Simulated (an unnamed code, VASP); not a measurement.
# One calculation of KC, two programs

```
K C
1.0
     2.60049    0.00000   -4.03373
    -4.39647    3.02983    0.01677
     6.19246    6.05967    4.00019
K C
4 4
Direct
  0.87457 0.74876 0.12562
  0.37457 0.74876 0.62562
  0.62543 0.25124 0.37438
  0.12543 0.25124 0.87438
  0.55223 0.10445 0.05223
  0.05223 0.10445 0.55223
  0.94777 0.89555 0.44777
  0.44777 0.89555 0.94777
```

Alike in both runs: task single point; functional PBE; k mesh 4 × 4 × 2; occupations gaussian, width 0.1 eV; no spin polarisation.

|  | VASP | unnamed code |
| --- | --- | --- |
| version | VASP 6.6.1 | unnamed code |
| potentials or method | VASP PAW PBE potentials, release 64 (K_sv, C) | scalar-relativistic, plane waves, PAW |
| plane-wave cutoff (eV) | 520 | 420 |
| valence electrons in the cell | 52 | 52 |

The unnamed code gave:

```
gap on the k mesh at the Fermi level (eV)                     : 3.29
least direct gap on the mesh (eV)                             : 3.30
pressure (GPa)                                                : 0.0
traceless stress, the component that is largest in VASP (GPa) : -0.01
rms of the force components (eV/Å)                            : 0.000
```

Q: Estimate VASP's values.

A: gap on the k mesh at the Fermi level (eV): 3.29; least direct gap on the mesh (eV): 3.29; pressure (GPa): 0.1; traceless stress, the component that is largest in VASP (GPa): 0.13; rms of the force components (eV/Å): 0.044.

Atom by atom the forces differ by 0.044 eV/Å (rms over components).

Run times:

|  | VASP | unnamed code |
| --- | --- | --- |
| wall time | not given | 4.2 s |
| run on | 1 core | 1 thread |
| processor | virtual AMD Turin | Intel Xeon at 2.3 GHz |
| launch command | `mpirun -np 1 vasp_std > vasp.out` | `dft run input.yaml --threads 1 --pin off --max-ram 2560MiB --backend cpu --events-out ev --progress --plain --runs-dir out` |

Each run was timed once on a host shared with other jobs, which can slow it. A time includes anything else that the run computed. The unnamed code was a development build. These times show the scale of the cost.
